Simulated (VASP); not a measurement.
Here is a VASP 6.6.1 calculation.

The input INCAR:

```
  PREC = Accurate
  ENCUT = 600
  EDIFF = 1E-6
  ISMEAR = 0
  SIGMA = 0.02
  LREAL = False
  LASPH = True
  NELM = 120
  ALGO = Normal
  ISIF = 2
  LWAVE = False
  LCHARG = False
  NBANDS = 11
  GGA_COMPAT = False
```

File KPOINTS:

```
Automatic mesh
0
Gamma
  6 6 6
```

POSCAR

```
MgSe
1.0
   -0.0355654636      2.9295603940      2.9295603940
    2.9295603940     -0.0355654636      2.9295603940
    2.9295603940      2.9295603940     -0.0355654636
Mg Se
1 1
Direct
   -0.0011678150     -0.0011678150     -0.0011678150
    0.2511678150      0.2511678150      0.2511678150
```

Potentials or basis: VASP PAW LDA potentials, release 64 (Mg, Se).

Command:

```bash
$ cat potpaw_LDA.64/Mg/POTCAR potpaw_LDA.64/Se/POTCAR > POTCAR
$ mpirun -np 1 vasp_std > vasp.out
```

Task: Estimate the pressure.

Result: -0.7 GPa.

Task: What does it give for the band gap on the k mesh?

Result: 2.44 eV, direct.

Task: Predict the largest force.

Result: 0.004 eV/Å.

Forces on the atoms (eV/Å):
```
Mg  -0.002 -0.002 -0.002
Se   0.002  0.002  0.002
```

Caveat: the cell differs from its parent crystal (strained cell).

Run time: the LDA single point behind this (2 atoms in its input) took 20 s of wall time on one MPI rank of AMD EPYC 7R13 (Zen 3). The host was shared, so the time is rough.
